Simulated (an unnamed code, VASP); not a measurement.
**Two plane-wave programs on ZnOs2**

```
Zn Os
1.0
     2.76832    0.00000    0.00000
    -1.38416    2.39744    0.00000
     0.00000    0.00000   13.00277
Zn Os
2 4
Direct
  0.33333 0.66667 0.25000
  0.66667 0.33333 0.75000
  0.33333 0.66667 0.57878
  0.66667 0.33333 0.07878
  0.33333 0.66667 0.92122
  0.66667 0.33333 0.42122
```

Alike in both runs: functional PBE; k mesh 6 × 6 × 2; occupations gaussian, width 0.1 eV; no spin polarisation.

The unnamed code relaxed the structure, and its values are those at the end. VASP's run is a single point on that final structure, the one shown.

```csv
,VASP,unnamed code
version,VASP 6.6.1,unnamed code
potentials or method,"VASP PAW PBE potentials, release 64 (Zn, Os)","scalar-relativistic, plane waves, PAW"
plane-wave cutoff (eV),520,420
valence electrons in the cell,56,88
```

VASP gave:

* gap on the k mesh at the Fermi level (eV): none
* pressure (GPa): 0.3
* rms of the force components (eV/Å): 0.032

Q: Estimate the unnamed code's values.

A: gap on the k mesh at the Fermi level (eV): none; pressure (GPa): 0.2; rms of the force components (eV/Å): 0.015.

A gap of «none» marks a metal or a gap that the smearing closes. VASP's potentials hold 56 valence electrons a cell and the unnamed code's 88, so a difference there can come from the potentials and not from the codes.

The k mesh is coarse, so the values compare programs but aren't converged. Neither program's run includes spin-orbit coupling.

Time and hardware:

|  | unnamed code | VASP |
| --- | --- | --- |
| wall time | 25 s | not given |
| run on | 1 thread | 1 core |
| processor | Intel Xeon 6975P-C (Granite Rapids) | Intel Xeon Platinum 8488C (Sapphire Rapids) |
| launch command | `dft run input.yaml --threads 1 --pin off --max-ram 2560MiB --backend cpu --events-out ev --progress --plain --runs-dir out` | `mpirun -np 1 vasp_std > vasp.out` |

Each time is that of a single run on a host shared with other jobs, which can slow it. The unnamed code's time covers its whole relaxation, of 11 steps. The unnamed code was a development build. These times show the scale of the cost.
